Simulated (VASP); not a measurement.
# AlN (I4/mmm) in VASP: further runs

The runs below take AlN through electric field gradients, with LDA.

Everything below comes from runs of VASP 6.6.1. Logs are shortened: lines on timing, memory, paths and dates and some standing lists are left out, and cuts for length are marked.

### Step 1. The cell of the first run

The structure is tetragonal, space group I4/mmm (No. 139). The conventional cell has a = 2.797 Å, b = 2.797 Å, c = 3.916 Å, α = 90.00°, β = 90.00°, γ = 90.00°. Al (site symmetry 4/mmm) has 6 N at 1.96 to 1.98 Å within 2.6 Å. Within 2.6 Å of N (site symmetry 4/mmm) lie 6 Al at 1.96 to 1.98 Å.

### Step 2. Electric field gradients, LDA (zz strain of -1 %)

Contents of INCAR:

```
PREC = Accurate
ENCUT = 520
EDIFF = 1E-8
ISMEAR = -1
SIGMA = 0.01
LREAL = F
LASPH = T
NELM = 120
ALGO = Normal
ISIF = 2
LWAVE = F
LCHARG = F
GGA = CA
LEFG = T
NBANDS = 11
GGA_COMPAT = F
```

Contents of KPOINTS:

```
regular mesh
0
Gamma
  12 12 12
```

Contents of POSCAR:

```
AlN
1.0
    0.0000000000      1.9780000000      1.9582200000
    1.9780000000      0.0000000000      1.9582200000
    1.9780000000      1.9780000000      0.0000000000
Al N
1 1
Direct
    0.0000000000      0.0000000000      0.0000000000
    0.5000000000      0.5000000000      0.5000000000
```

Potentials or basis: VASP PAW LDA potentials, release 64 (Al, N).

Started as:

```
$ cat potpaw_LDA.64/Al/POTCAR potpaw_LDA.64/N/POTCAR > POTCAR
$ mpirun -np 1 vasp_std > vasp.out
```

OUTCAR:

```text
PREC = Accurate
   ENCUT = 520
   EDIFF = 1E-8
   ISMEAR = -1
   LREAL = F
   LASPH = T
   NELM = 120
   ISIF = 2
   GGA = CA

 ion  position               nearest neighbor table
   1  0.000  0.000  0.000-   2 1.96   2 1.96   2 1.98   2 1.98   2 1.98   2 1.98
   2  0.500  0.500  0.500-   1 1.96   1 1.96   1 1.98   1 1.98   1 1.98   1 1.98

  LATTYP: Found a body centered tetragonal cell.
 ALAT       =     2.7973144264
 C/A-ratio  =     1.4000714267

  Lattice vectors:

 A1 = (   0.0000000000,  -1.9780000000,  -1.9582200000)
 A2 = (   0.0000000000,   1.9780000000,  -1.9582200000)
 A3 = (   1.9780000000,   0.0000000000,   1.9582200000)

Analysis of symmetry for initial positions (statically):
=====================================================================
 Subroutine PRICEL returns:
 Original cell was already a primitive cell.

 Routine SETGRP: Setting up the symmetry group for a
 body centered tetragonal supercell.

 Subroutine GETGRP returns: Found 16 space group operations
 (whereof 16 operations were pure point group operations)
 out of a pool of 16 trial point group operations.

The static configuration has the point symmetry D_4h.

Analysis of symmetry for dynamics (positions and initial velocities):
=====================================================================
 Subroutine PRICEL returns:
 Original cell was already a primitive cell.

 Routine SETGRP: Setting up the symmetry group for a
 body centered tetragonal supercell.

 Subroutine GETGRP returns: Found 16 space group operations
 (whereof 16 operations were pure point group operations)
 out of a pool of 16 trial point group operations.

The dynamic configuration has the point symmetry D_4h.

 Subroutine INISYM returns: Found 16 space group operations
 (whereof 16 operations are pure point group operations),
 and found     1 'primitive' translations

----------------------------------------------------------------------------------------

                                     Primitive cell

  volume of cell :      15.3230

  direct lattice vectors                    reciprocal lattice vectors
     0.000000000  1.978000000  1.958220000    -0.252780586  0.252780586  0.255333926
     1.978000000  0.000000000  1.958220000     0.252780586 -0.252780586  0.255333926
     1.978000000  1.978000000  0.000000000     0.252780586  0.252780586 -0.255333926

  length of vectors
     2.783362996  2.783362996  2.797314426     0.439307937  0.439307937  0.439307937

  position of ions in fractional coordinates (direct lattice)
     0.000000000  0.000000000  0.000000000
     0.500000000  0.500000000  0.500000000

  ion indices of the primitive-cell ions
   primitive index   ion index
                 1           1
                 2           2

----------------------------------------------------------------------------------------

 KPOINTS: regular mesh

Automatic generation of k-mesh.
 Grid dimensions read from file:
 generate k-points for:   12   12   12

 Generating k-lattice:

  Cartesian coordinates                     Fractional coordinates (reciprocal lattice)
    -0.021065049  0.021065049  0.021277827     0.083333333  0.000000000  0.000000000
     0.021065049 -0.021065049  0.021277827     0.000000000  0.083333333  0.000000000
     0.021065049  0.021065049 -0.021277827     0.000000000  0.000000000  0.083333333

  Length of vectors
     0.036608995  0.036608995  0.036608995

  Shift w.r.t. Gamma in fractional coordinates (k-lattice)
     0.000000000  0.000000000  0.000000000

 Subroutine IBZKPT returns following result:
 ===========================================

 Found    163 irreducible k-points:

 Following reciprocal coordinates:
            Coordinates               Weight
  0.000000  0.000000  0.000000      1.000000
  0.083333  0.000000  0.000000      8.000000
  0.166667  0.000000  0.000000      8.000000
  0.250000  0.000000  0.000000      8.000000
  0.333333  0.000000  0.000000      8.000000
  0.416667  0.000000  0.000000      8.000000
[... 16 lines left out ...]
  0.500000  0.166667  0.000000      8.000000
 -0.416667  0.166667  0.000000      8.000000
 [... further k-points ...]
   k-points           NKPTS =    163   k-points in BZ     NKDIM =    163   number of bands    NBANDS=     11
   number of dos      NEDOS =    301   number of ions     NIONS =      2
   total plane-waves  NPLWV =  13824
   dimension x,y,z NGX =    24 NGY =   24 NGZ =   24
   dimension x,y,z NGXF=    48 NGYF=   48 NGZF=   48
   ions per type =               1   1
   NGX,Y,Z   is equivalent  to a cutoff of  14.33, 14.33, 14.26 a.u.
   NGXF,Y,Z  is equivalent  to a cutoff of  28.67, 28.67, 28.53 a.u.
 SYSTEM =  unknown system
   PREC   = accura    normal or accurate (medium, high low for compatibility)
   ISTART =      0    job   : 0-new  1-cont  2-samecut
   ICHARG =      2    charge: 1-file 2-atom 10-const
   ISPIN  =      1    spin polarized calculation?
   LNONCOLLINEAR =      F non collinear calculations
   LSORBIT =      F    spin-orbit coupling
   LASPH  =      T    aspherical Exc in radial PAW
   ENCUT  =  520.0 eV  38.22 Ry    6.18 a.u.   5.18  5.18  5.20*2*pi/ulx,y,z
   NELM   =    120;   NELMIN=  2; NELMDL= -5     # of ELM steps
   EDIFF  = 0.1E-07   stopping-criterion for ELM
   LREAL  =      F    real-space projection
   EDIFFG = 0.1E-06   stopping-criterion for IOM
   NSW    =      0    number of steps for IOM
   IBRION =     -1    ionic relax: 0-MD 1-quasi-New 2-CG
   NFREE  =      0    steps in history (QN), initial steepest desc. (CG)
   ISIF   =      2    stress and relaxation
   ISYM   =      2    0-nonsym 1-usesym 2-fastsym
   POTIM  = 0.5000    time-step for ionic-motion
   TEBEG  =    0.0;   TEEND  =   0.0 temperature during run
   PSTRESS=    0.0 pullay stress
   NELECT =       8.0000    total number of electrons
   NUPDOWN=      -1.0000    fix difference up-down
   EMIN   =  10.00;   EMAX   =-10.00  energy-range for DOS
   EFERMI =   0.00;   METHOD = LEGACY
   ISMEAR =    -1;   SIGMA  =   0.01  broadening in eV -4-tet -1-fermi 0-gaus
   EFERMI_NEDOS =   21; number of points for ismear=-14 and -15
   IALGO  =     38    algorithm
   IMIX   =      4    mixing-type and parameters
     AMIX     =   0.40;   BMIX     =  1.00
     AMIX_MAG =   1.60;   BMIX_MAG =  1.00
  volume/ion in A,a.u.               =       7.66        51.70
  Fermi-wavevector in a.u.,A,eV,Ry     =   1.318227  2.491087 23.643142  1.737722
  Thomas-Fermi vector in A             =   2.448212
   LORBIT       =      0    0 simple, 1 ext, 2 COOP (PROOUT), +10 PAW based schemes
   GGA     = CA    functional components
   LHFCALC =     F    Hartree Fock is set to
   AEXX    =    0.0000 exact exchange contribution
   IVDW    =     0    specifies the selected vdW correction
   LEPSILON=     F    determine dielectric tensor
   LRPA    =     F    only Hartree local field effects (RPA)
 non-spin polarized calculation
  energy-cutoff  :      520.00
  volume of cell :       15.32
 maximum number of plane-waves:       436
 NGX is ok and might be reduce to    24

 number of electron       8.0000000 magnetization

 Free energy of the ion-electron system (eV)
  ---------------------------------------------------
  ext. energy  EPLUGINS =         0.00000000
  ---------------------------------------------------
  free energy    TOTEN  =       -16.18677185 eV

  energy without entropy =      -16.18677185  energy(sigma->0) =      -16.18677185

 E-fermi :  10.9385     XC(G=0): -12.9315

 val. band max:       10.7487824580   @ k =   0.0000   0.0000   0.0000
 cond. band min:      15.7051189568   @ k =   0.5000   0.5000   0.0000
 fundamental gap:      4.9563364988
 Fermi energy:        10.9385054412

 k-point     1 :       0.0000    0.0000    0.0000
  band No.  band energies     occupation
      1      -7.3919      2.00000
      2      10.6770      2.00000
      3      10.7488      2.00000
      4      10.7488      2.00000
      5      17.6295      0.00000
      6      22.9325      0.00000
      7      22.9325      0.00000
      8      23.0733      0.00000
      9      28.4150      0.00000
     10      28.7372      0.00000
     11      29.0903      0.00000
[... 309 lines left out ...]
 k-point    24 :      -0.4167    0.1667    0.0000
  band No.  band energies     occupation
      1      -3.4476      2.00000
      2       2.5277      2.00000
      3       7.4769      2.00000
      4       9.1102      2.00000
      5      18.6098      0.00000
      6      20.7912      0.00000
      7      23.2138      0.00000
      8      24.1998      0.00000
      9      29.6829      0.00000
     10      31.0808      0.00000
     11      31.6802      0.00000

 [... further k-points ...]

------------------------ aborting loop because EDIFF is reached ----------------------------------------

  FORCE on cell =-STRESS in cart. coord.  units (eV):
  Direction    XX          YY          ZZ          XY          YZ          ZX
  --------------------------------------------------------------------------------------
  -------------------------------------------------------------------------------------
  Total        1.4565341      1.4565341      1.8684888      0.0000000     -0.0000000     -0.0000000
  in kB      152.2955448    152.2955448    195.3696173      0.0000000     -0.0000000     -0.0000000
  external PRESSURE =     166.6535690 kB  Pullay stress =       0.0000000 kB

 VOLUME and BASIS-vectors are now :
 -----------------------------------------------------------------------------
  energy-cutoff  :      520.00
  volume of cell :       15.32
      direct lattice vectors                 reciprocal lattice vectors
     0.000000000  1.978000000  1.958220000    -0.252780586  0.252780586  0.255333926
     1.978000000  0.000000000  1.958220000     0.252780586 -0.252780586  0.255333926
     1.978000000  1.978000000  0.000000000     0.252780586  0.252780586 -0.255333926

 POSITION                                       TOTAL-FORCE (eV/Angst)
 -----------------------------------------------------------------------------------
      0.00000      0.00000      0.00000         0.000000      0.000000      0.000000
      1.97800      1.97800      1.95822        -0.000000     -0.000000     -0.000000
 -----------------------------------------------------------------------------------
    total drift:                               -0.000000     -0.000000      0.000000

  FREE ENERGIE OF THE ION-ELECTRON SYSTEM (eV)
  ---------------------------------------------------
  free  energy   TOTEN  =       -16.1867718529 eV

  energy  without entropy=      -16.1867718529  energy(sigma->0) =      -16.18677185

 Electric field gradients (V/A^2)
---------------------------------------------------------------------
 ion       V_xx      V_yy      V_zz      V_xy      V_xz      V_yz
---------------------------------------------------------------------
   1       2.161     2.161    -4.322     0.000     0.000     0.000
   2       0.728     0.728    -1.456     0.000     0.000     0.000
---------------------------------------------------------------------

 Electric field gradients after diagonalization (V/A^2)
 (convention: |V_zz| > |V_xx| > |V_yy|)
----------------------------------------------------------------------
 ion       V_xx      V_yy      V_zz     asymmetry (V_yy - V_xx)/ V_zz
----------------------------------------------------------------------
   1       2.161     2.161    -4.322       0.000
   2       0.728     0.728    -1.456       0.000
----------------------------------------------------------------------

           NMR quadrupolar parameters

 Cq : quadrupolar parameter    Cq=e*Q*V_zz/h
 eta: asymmetry parameters     (V_yy - V_xx)/ V_zz
 Q  : nuclear electric quadrupole moment in mb (millibarn)
----------------------------------------------------------------------
 ion       Cq(MHz)       eta       Q (mb)
----------------------------------------------------------------------
   1      -0.010       0.000       1.000
   2      -0.004       0.000       1.000
----------------------------------------------------------------------
```

It took 39 s on 1 thread of Intel Xeon 8259CL, shared host; peak memory 0.14 GiB.

What came out:

| Quantity | Value |
| --- | --- |
| Free energy | -16.1868 eV |
| Pressure | 16.7 GPa |
| Band gap on the k mesh | 4.96 eV (least direct gap 6.88 eV) |
| Largest electric field gradient by atom | Al -4.3; N -1.5 V/Å² |

Electric field gradients, principal values (V/Å²):
```csv
atom,least,middle,greatest (by size)
1 Al,2.161,2.161,-4.322
2 N,0.728,0.728,-1.456
```

Caveat: the cell differs from its parent crystal (zz strain of -1 %); the cell stands under pressure; without QUAD_EFG the Cq values of the log hold for a quadrupole moment of 1 mb, not for the nuclei. A k mesh can miss the band edges.

### Step 3. Electric field gradients, LDA (zz strain of -1 %)

Contents of INCAR:

```
  ALGO = Normal
  EDIFF = 1E-8
  ENCUT = 520
  GGA_COMPAT = False
  ISIF = 2
  ISMEAR = -1
  LASPH = True
  LCHARG = False
  LEFG = True
  LREAL = False
  LWAVE = False
  NBANDS = 11
  NELM = 120
  PREC = Accurate
  SIGMA = 0.01
```

Contents of KPOINTS:

```
k-points
0
Gamma
  12 12 12
```

POSCAR is that of step 2.

Potentials or basis: VASP PAW LDA potentials, release 64 (Al, N).

Started as:

```
$ cat potpaw_LDA.64/Al/POTCAR potpaw_LDA.64/N/POTCAR > POTCAR
$ mpirun -np 1 vasp_std > vasp.out
```

OUTCAR:

```text
EDIFF = 1E-8
   ENCUT = 520
   ISIF = 2
   ISMEAR = -1
   LASPH = True
   LREAL = False
   NELM = 120
   PREC = Accurate

 ion  position               nearest neighbor table
   1  0.000  0.000  0.000-   2 1.96   2 1.96   2 1.98   2 1.98   2 1.98   2 1.98
   2  0.500  0.500  0.500-   1 1.96   1 1.96   1 1.98   1 1.98   1 1.98   1 1.98

  LATTYP: Found a body centered tetragonal cell.
 ALAT       =     2.7973144264
 C/A-ratio  =     1.4000714267

  Lattice vectors:

 A1 = (   0.0000000000,  -1.9780000000,  -1.9582200000)
 A2 = (   0.0000000000,   1.9780000000,  -1.9582200000)
 A3 = (   1.9780000000,   0.0000000000,   1.9582200000)

Analysis of symmetry for initial positions (statically):
=====================================================================
 Subroutine PRICEL returns:
 Original cell was already a primitive cell.

 Routine SETGRP: Setting up the symmetry group for a
 body centered tetragonal supercell.

 Subroutine GETGRP returns: Found 16 space group operations
 (whereof 16 operations were pure point group operations)
 out of a pool of 16 trial point group operations.

The static configuration has the point symmetry D_4h.

Analysis of symmetry for dynamics (positions and initial velocities):
=====================================================================
 Subroutine PRICEL returns:
 Original cell was already a primitive cell.

 Routine SETGRP: Setting up the symmetry group for a
 body centered tetragonal supercell.

 Subroutine GETGRP returns: Found 16 space group operations
 (whereof 16 operations were pure point group operations)
 out of a pool of 16 trial point group operations.

The dynamic configuration has the point symmetry D_4h.

[... 479 lines left out ...]
      3       7.4769      2.00000
      4       9.1102      2.00000
      5      18.6098      0.00000
      6      20.7912      0.00000
      7      23.2138      0.00000
      8      24.1998      0.00000
      9      29.6829      0.00000
     10      31.0808      0.00000
     11      31.6802      0.00000

 [... further k-points ...]

------------------------ aborting loop because EDIFF is reached ----------------------------------------

  FORCE on cell =-STRESS in cart. coord.  units (eV):
  Direction    XX          YY          ZZ          XY          YZ          ZX
  --------------------------------------------------------------------------------------
  -------------------------------------------------------------------------------------
  Total        1.4565341      1.4565341      1.8684888      0.0000000     -0.0000000     -0.0000000
  in kB      152.2955448    152.2955448    195.3696173      0.0000000     -0.0000000     -0.0000000
  external PRESSURE =     166.6535690 kB  Pullay stress =       0.0000000 kB

 VOLUME and BASIS-vectors are now :
 -----------------------------------------------------------------------------
  energy-cutoff  :      520.00
  volume of cell :       15.32
      direct lattice vectors                 reciprocal lattice vectors
     0.000000000  1.978000000  1.958220000    -0.252780586  0.252780586  0.255333926
     1.978000000  0.000000000  1.958220000     0.252780586 -0.252780586  0.255333926
     1.978000000  1.978000000  0.000000000     0.252780586  0.252780586 -0.255333926

 POSITION                                       TOTAL-FORCE (eV/Angst)
 -----------------------------------------------------------------------------------
      0.00000      0.00000      0.00000         0.000000      0.000000      0.000000
      1.97800      1.97800      1.95822        -0.000000     -0.000000     -0.000000
 -----------------------------------------------------------------------------------
    total drift:                               -0.000000     -0.000000      0.000000

  FREE ENERGIE OF THE ION-ELECTRON SYSTEM (eV)
  ---------------------------------------------------
  free  energy   TOTEN  =       -16.1867718529 eV

  energy  without entropy=      -16.1867718529  energy(sigma->0) =      -16.18677185

 Electric field gradients (V/A^2)
---------------------------------------------------------------------
 ion       V_xx      V_yy      V_zz      V_xy      V_xz      V_yz
---------------------------------------------------------------------
   1       2.161     2.161    -4.322     0.000     0.000     0.000
   2       0.728     0.728    -1.456     0.000     0.000     0.000
---------------------------------------------------------------------

 Electric field gradients after diagonalization (V/A^2)
 (convention: |V_zz| > |V_xx| > |V_yy|)
----------------------------------------------------------------------
 ion       V_xx      V_yy      V_zz     asymmetry (V_yy - V_xx)/ V_zz
----------------------------------------------------------------------
   1       2.161     2.161    -4.322       0.000
   2       0.728     0.728    -1.456       0.000
----------------------------------------------------------------------

           NMR quadrupolar parameters

 Cq : quadrupolar parameter    Cq=e*Q*V_zz/h
 eta: asymmetry parameters     (V_yy - V_xx)/ V_zz
 Q  : nuclear electric quadrupole moment in mb (millibarn)
----------------------------------------------------------------------
 ion       Cq(MHz)       eta       Q (mb)
----------------------------------------------------------------------
   1      -0.010       0.000       1.000
   2      -0.004       0.000       1.000
----------------------------------------------------------------------
```

stdout:

```text
POSCAR found type information on POSCAR AlN
 POSCAR found :  2 types and       2 ions
 scaLAPACK will be used
 LDA part: xc-table for (Slater(with rela. corr.)+CA(PZ))
 , standard interpolation
 POSCAR, INCAR and KPOINTS ok, starting setup
 FFT: planning ... GRIDC
 FFT: planning ... GRID_SOFT
 FFT: planning ... GRID
 WAVECAR not read
 entering main loop
ion   1

ion   2
```

It took 38 s on 1 thread of Intel Xeon 8259CL, shared host; peak memory 0.14 GiB.

Results:

- Free energy: -16.1868 eV
- Pressure: 16.7 GPa
- Band gap on the k mesh: 4.96 eV (least direct gap 6.88 eV)
- Largest electric field gradient by atom: Al -4.3; N -1.5 V/Å²

Levels at points of the mesh, in eV from the valence-band top:
```csv
k point,band 2,band 3,band 4,band 5,band 6,band 7
"(0.00, 0.00, 0.00)",-0.07,0.00,0.00,6.88,12.18,12.18
"(0.50, 0.00, 0.00)",-8.87,-1.28,-1.23,6.59,11.28,11.53
"(0.50, 0.50, 0.00)",-7.92,-3.09,-3.09,4.96,5.12,14.89
"(0.50, 0.00, 0.50)",-7.98,-3.08,-2.95,5.06,5.22,14.76
```

Electric field gradients, principal values (V/Å²):
| atom | least | middle | greatest (by size) |
| --- | --- | --- | --- |
| 1 Al | 2.161 | 2.161 | -4.322 |
| 2 N | 0.728 | 0.728 | -1.456 |

Caveat: the cell differs from its parent crystal (zz strain of -1 %); the cell stands under pressure; without QUAD_EFG the Cq values of the log hold for a quadrupole moment of 1 mb, not for the nuclei.
